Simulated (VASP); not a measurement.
# HfS2 in VASP: relaxation of the atoms with PBE+D3(BJ)

Aim: the relaxation of the atoms of HfS2 with PBE+D3(BJ).

All numbers are computed with VASP 6.6.1; they aren't measurements. Logs are shortened: lines on timing, memory, paths and dates and some standing lists are left out, and cuts for length are marked.

## (1) The cell of the first run

The cell holds a slab with vacuum, 3 atoms: a = 3.690 Å, b = 3.636 Å, c = 31.826 Å, α = 90.00°, β = 90.00°, γ = 120.49°.

## (2) Relaxation of the atoms, PBE+D3(BJ) (strain along x +0.020)

Contents of INCAR:

```
ALGO = Normal
DIPOL = 0.5 0.5 0.500
EDIFF = 1E-7
EDIFFG = -0.01
ENCUT = 450
GGA = PE
GGA_COMPAT = F
IBRION = 2
IDIPOL = 3
ISIF = 2
ISMEAR = 0
IVDW = 12
KPAR = 4
LASPH = T
LCHARG = F
LDIPOL = T
LREAL = F
LWAVE = F
NELM = 120
NELMDL = -8
NELMIN = 4
NSW = 60
PREC = Accurate
SIGMA = 0.02
```

Contents of KPOINTS:

```
k-points
0
Gamma
  12 12 1
```

Contents of POSCAR:

```
HfS2
1.0
    3.6902513723      0.0000000000      0.0000000000
   -1.8451256862      3.1331876811      0.0000000000
    0.0000000000      0.0000000000     31.8256452916
S Hf
2 1
Direct
    0.6666666667      0.3333333333      0.4542641854
    0.3333333333      0.6666666667      0.5457358146
    0.0000000000      0.0000000000      0.5000000000
```

Potentials or basis: VASP PAW PBE potentials, release 64 (S, Hf_pv).

Launch:

```
cat potpaw_PBE.64/S/POTCAR potpaw_PBE.64/Hf_pv/POTCAR > POTCAR
mpirun -np 4 vasp_std > vasp.out
```

OUTCAR:

```text
EDIFF = 1E-7
   EDIFFG = -0.01
   ENCUT = 450
   GGA = PE
   IBRION = 2
   ISIF = 2
   ISMEAR = 0
   IVDW = 12
   LASPH = T
   LREAL = F
   NELM = 120
   NELMDL = -8
   NELMIN = 4
   NSW = 60
   PREC = Accurate
 IVDW          = 12

 ion  position               nearest neighbor table
   1  0.667  0.333  0.454-   3 2.55   3 2.57   3 2.57
   2  0.333  0.667  0.546-   3 2.55   3 2.57   3 2.57
   3  0.000  0.000  0.500-   2 2.55   1 2.55   2 2.57   1 2.57   1 2.57   2 2.57

  Warning from LATTYP: Monoclinic adjustment (A1->A3, A2->A1, A3->A2)!
  LATTYP: Found a base centered orthorhombic cell.
 ALAT       =     3.6902513723
 B/A-ratio  =     1.6980890270
 C/A-ratio  =     8.6242486164

  Lattice vectors:

 A1 = (   1.8451256862,  -3.1331876811,   0.0000000000)
 A2 = (   1.8451256861,   3.1331876811,   0.0000000000)
 A3 = (   0.0000000000,   0.0000000000,  31.8256452916)

Analysis of symmetry for initial positions (statically):
=====================================================================
 Subroutine PRICEL returns:
 Original cell was already a primitive cell.

 Routine SETGRP: Setting up the symmetry group for a
 base centered orthorhombic supercell.

 Subroutine GETGRP returns: Found  4 space group operations
 (whereof  4 operations were pure point group operations)
 out of a pool of  8 trial point group operations.

The static configuration has the point symmetry C_2h.

Analysis of symmetry for dynamics (positions and initial velocities):
=====================================================================
 Subroutine PRICEL returns:
 Original cell was already a primitive cell.

 Routine SETGRP: Setting up the symmetry group for a
 base centered orthorhombic supercell.

 Subroutine GETGRP returns: Found  4 space group operations
 (whereof  4 operations were pure point group operations)
 out of a pool of  8 trial point group operations.

The dynamic configuration has the point symmetry C_2h.

 Subroutine INISYM returns: Found  4 space group operations
 (whereof  4 operations are pure point group operations),
 and found     1 'primitive' translations

----------------------------------------------------------------------------------------

                                     Primitive cell

  volume of cell :     367.9761

  direct lattice vectors                    reciprocal lattice vectors
     3.690251372  0.000000000  0.000000000     0.270984250  0.159581886  0.000000000
    -1.845125686  3.133187681  0.000000000     0.000000000  0.319163772  0.000000000
     0.000000000  0.000000000 31.825645292     0.000000000  0.000000000  0.031421201

  length of vectors
     3.690251372  3.636117963 31.825645292     0.314481863  0.319163772  0.031421201

  position of ions in fractional coordinates (direct lattice)
     0.666666667  0.333333333  0.454264185
     0.333333333  0.666666667  0.545735815
     0.000000000  0.000000000  0.500000000

  ion indices of the primitive-cell ions
   primitive index   ion index
                 1           1
                 2           2
                 3           3

----------------------------------------------------------------------------------------

 KPOINTS: k-points

Automatic generation of k-mesh.
 Grid dimensions read from file:
 generate k-points for:   12   12    1

 Generating k-lattice:

  Cartesian coordinates                     Fractional coordinates (reciprocal lattice)
     0.022582021  0.013298491  0.000000000     0.083333333  0.000000000  0.000000000
     0.000000000  0.026596981  0.000000000     0.000000000  0.083333333  0.000000000
     0.000000000  0.000000000  0.031421201     0.000000000  0.000000000  1.000000000

  Length of vectors
     0.026206822  0.026596981  0.031421201

  Shift w.r.t. Gamma in fractional coordinates (k-lattice)
     0.000000000  0.000000000  0.000000000

 Subroutine IBZKPT returns following result:
 ===========================================

 Found     43 irreducible k-points:

 Following reciprocal coordinates:
            Coordinates               Weight
  0.000000  0.000000  0.000000      1.000000
  0.083333  0.000000  0.000000      4.000000
  0.166667 -0.000000  0.000000      4.000000
  0.250000  0.000000  0.000000      4.000000
  0.333333 -0.000000  0.000000      4.000000
  0.416667  0.000000  0.000000      4.000000
[... 16 lines left out ...]
  0.333333  0.166667  0.000000      4.000000
  0.416667  0.166667  0.000000      4.000000
 [... further k-points ...]
   k-points           NKPTS =     43   k-points in BZ     NKDIM =     43   number of bands    NBANDS=     15
   number of dos      NEDOS =    301   number of ions     NIONS =      3
   total plane-waves  NPLWV = 175616
   dimension x,y,z NGX =    28 NGY =   28 NGZ =  224
   dimension x,y,z NGXF=    56 NGYF=   56 NGZF=  448
   ions per type =               2   1
   NGX,Y,Z   is equivalent  to a cutoff of  12.61, 12.80, 11.70 a.u.
   NGXF,Y,Z  is equivalent  to a cutoff of  25.23, 25.60, 23.40 a.u.
 SYSTEM =  unknown system
   PREC   = accura    normal or accurate (medium, high low for compatibility)
   ISTART =      0    job   : 0-new  1-cont  2-samecut
   ICHARG =      2    charge: 1-file 2-atom 10-const
   ISPIN  =      1    spin polarized calculation?
   LNONCOLLINEAR =      F non collinear calculations
   LSORBIT =      F    spin-orbit coupling
   LASPH  =      T    aspherical Exc in radial PAW
   ENCUT  =  450.0 eV  33.07 Ry    5.75 a.u.   6.38  6.29 55.05*2*pi/ulx,y,z
   NELM   =    120;   NELMIN=  4; NELMDL= -8     # of ELM steps
   EDIFF  = 0.1E-06   stopping-criterion for ELM
   LREAL  =      F    real-space projection
   EDIFFG = -.1E-01   stopping-criterion for IOM
   NSW    =     60    number of steps for IOM
   IBRION =      2    ionic relax: 0-MD 1-quasi-New 2-CG
   NFREE  =      1    steps in history (QN), initial steepest desc. (CG)
   ISIF   =      2    stress and relaxation
   ISYM   =      2    0-nonsym 1-usesym 2-fastsym
   POTIM  = 0.5000    time-step for ionic-motion
   TEBEG  =    0.0;   TEEND  =   0.0 temperature during run
   PSTRESS=    0.0 pullay stress
   NELECT =      22.0000    total number of electrons
   NUPDOWN=      -1.0000    fix difference up-down
   EMIN   =  10.00;   EMAX   =-10.00  energy-range for DOS
   EFERMI =   0.00;   METHOD = LEGACY
   ISMEAR =     0;   SIGMA  =   0.02  broadening in eV -4-tet -1-fermi 0-gaus
   EFERMI_NEDOS =   21; number of points for ismear=-14 and -15
   IALGO  =     38    algorithm
   IMIX   =      4    mixing-type and parameters
     AMIX     =   0.40;   BMIX     =  1.00
     AMIX_MAG =   1.60;   BMIX_MAG =  1.00
  volume/ion in A,a.u.               =     122.66       827.74
  Fermi-wavevector in a.u.,A,eV,Ry     =   0.640141  1.209692  5.575408  0.409781
  Thomas-Fermi vector in A             =   1.706050
   LORBIT       =      0    0 simple, 1 ext, 2 COOP (PROOUT), +10 PAW based schemes
   GGA     = PE    functional components
   LHFCALC =     F    Hartree Fock is set to
   AEXX    =    0.0000 exact exchange contribution
   IVDW    =    12    specifies the selected vdW correction
   LEPSILON=     F    determine dielectric tensor
   LRPA    =     F    only Hartree local field effects (RPA)
 conjugate gradient relaxation of ions
 non-spin polarized calculation
 Gauss-broadening in eV      SIGMA  =   0.02
  energy-cutoff  :      450.00
  volume of cell :      367.98
 maximum number of plane-waves:      8028
 NGX is ok and might be reduce to    28

--------------------------------------- Ionic step        1  -------------------------------------------

 number of electron      21.9999998 magnetization

 Free energy of the ion-electron system (eV)
  ---------------------------------------------------
  ext. energy  EPLUGINS =         0.00000000
  ---------------------------------------------------
  free energy    TOTEN  =       -22.91479451 eV

  energy without entropy =      -22.91479451  energy(sigma->0) =      -22.91479451

------------------------ aborting loop because EDIFF is reached ----------------------------------------

 Edisp (eV)   -0.67046

 E8    (eV) :    -0.3078

  FORCE on cell =-STRESS in cart. coord.  units (eV):
  Direction    XX          YY          ZZ          XY          YZ          ZX
  --------------------------------------------------------------------------------------
  -------------------------------------------------------------------------------------
  Total      -1.75595    -0.72649    -0.75961     0.00000     0.17876    -0.00000
  in kB      -7.64547    -3.16316    -3.30738     0.00000     0.77835    -0.00000
  external pressure =       -4.71 kB  Pullay stress =        0.00 kB
[... 59 lines left out ...]
  FREE ENERGIE OF THE ION-ELECTRON SYSTEM (eV)
  ---------------------------------------------------
  free  energy   TOTEN  =       -23.5899784833 eV

  energy  without entropy=      -23.5899784833  energy(sigma->0) =      -23.58997848

 dipolmoment           0.000000      0.000000      0.000000 electrons x Angstroem

--------------------------------------- Ionic step        3  -------------------------------------------

 number of electron      22.0000001 magnetization

------------------------ aborting loop because EDIFF is reached ----------------------------------------

 Edisp (eV)   -0.67357

 E8    (eV) :    -0.3092
[... 112 lines left out ...]
  energy  without entropy=      -23.5913130211  energy(sigma->0) =      -23.59131302

--------------------------------------- Ionic step        6  -------------------------------------------

 number of electron      22.0000001 magnetization

 dipolmoment           0.000000      0.000000     -0.000000 electrons x Angstroem

 Free energy of the ion-electron system (eV)
  ---------------------------------------------------
  ext. energy  EPLUGINS =         0.00000000
  ---------------------------------------------------
  free energy    TOTEN  =       -22.91777889 eV

  energy without entropy =      -22.91777889  energy(sigma->0) =      -22.91777889

 E-fermi :  -4.5049     XC(G=0):  -2.0745

 val. band max:       -4.6288476805   @ k =   0.0000   0.0000   0.0000
 cond. band min:      -3.3269492204   @ k =   0.5000   0.0000   0.0000
 fundamental gap:      1.3018984601
 Fermi energy:        -4.5049180180

 k-point     1 :       0.0000    0.0000    0.0000
  band No.  band energies     occupation
      1     -35.3342      2.00000
      2     -35.2244      2.00000
      3     -35.2199      2.00000
      4     -17.4348      2.00000
      5     -16.0303      2.00000
      6      -8.6465      2.00000
      7      -7.3506      2.00000
      8      -7.2324      2.00000
      9      -5.4859      2.00000
     10      -4.7350      2.00000
     11      -4.6288      2.00000
     12      -2.6673      0.00000
     13      -2.5107      0.00000
     14      -1.8108      0.00000
     15       0.6855      0.00000
[... 397 lines left out ...]
 k-point    24 :       0.4167    0.1667    0.0000
  band No.  band energies     occupation
      1     -35.3839      2.00000
      2     -35.3009      2.00000
      3     -35.2866      2.00000
      4     -16.2021      2.00000
      5     -15.9137      2.00000
      6      -9.0291      2.00000
      7      -7.8573      2.00000
      8      -7.0140      2.00000
      9      -6.8248      2.00000
     10      -6.4761      2.00000
     11      -5.9949      2.00000
     12      -2.5126      0.00000
     13      -0.9188      0.00000
     14      -0.6964      0.00000
     15       0.9984      0.00000

 [... further k-points ...]

------------------------ aborting loop because EDIFF is reached ----------------------------------------

 vacuum level on the upper side and lower side of the slab       (xc-potential included)        -0.016        -0.016

 Edisp (eV)   -0.67357

 E8    (eV) :    -0.3092

  FORCE on cell =-STRESS in cart. coord.  units (eV):
  Direction    XX          YY          ZZ          XY          YZ          ZX
  --------------------------------------------------------------------------------------
  -------------------------------------------------------------------------------------
  Total      -1.28834    -0.37076    -0.02486     0.00000     0.00009    -0.00000
  in kB      -5.60948    -1.61429    -0.10825     0.00000     0.00037    -0.00000
  external pressure =       -2.44 kB  Pullay stress =        0.00 kB
[... 18 lines left out ...]
  FREE ENERGIE OF THE ION-ELECTRON SYSTEM (eV)
  ---------------------------------------------------
  free  energy   TOTEN  =       -23.5913444721 eV

  energy  without entropy=      -23.5913444721  energy(sigma->0) =      -23.59134447

 reached required accuracy - stopping structural energy minimisation

 vacuum level on the upper side and lower side of the slab         1.725         1.725
```

It took 5.1 min on 4 MPI ranks of AMD EPYC 7R13 (Zen 3), shared host; peak memory 0.58 GiB.

Results:

| Quantity | Value |
| --- | --- |
| Free energy | -23.5913 eV |
| Energy gained by relaxing | 2.0 meV/atom |
| Ionic steps | 6 |
| Band gap on the k mesh | 1.30 eV (least direct gap 1.96 eV) |
| Dispersion energy per atom | -0.225 eV |

Step by step:
| step | energy change (eV) | largest force (eV/Å) | pressure (GPa) |
| --- | --- | --- | --- |
| 1 | 0.0000 | 0.2586 | -0.47 |
| 2 | -0.0047 | 0.1201 | -0.35 |
| 3 | -0.0060 | 0.0288 | -0.24 |
| 4 | -0.0060 | 0.0290 | -0.24 |
| 5 | -0.0061 | 0.0159 | -0.24 |
| 6 | -0.0061 | 0.0014 | -0.24 |

Final structure:
```cif
data_structure
_symmetry_space_group_name_H-M 'P 1'
_symmetry_Int_Tables_number 1
_cell_length_a 3.6903
_cell_length_b 3.6361
_cell_length_c 31.8256
_cell_angle_alpha 90.000
_cell_angle_beta 90.000
_cell_angle_gamma 120.494
_cell_volume 367.98
loop_
_atom_site_label
_atom_site_type_symbol
_atom_site_fract_x
_atom_site_fract_y
_atom_site_fract_z
_atom_site_occupancy
S1 S 0.66522 0.33044 0.45495 1
S2 S 0.33478 0.66956 0.54505 1
Hf1 Hf 0.00000 0.00000 0.50000 1
```

Caveat: the cell differs from its parent crystal (strain along x +0.020); spin-orbit coupling is left out, which moves the levels of the heavy elements.
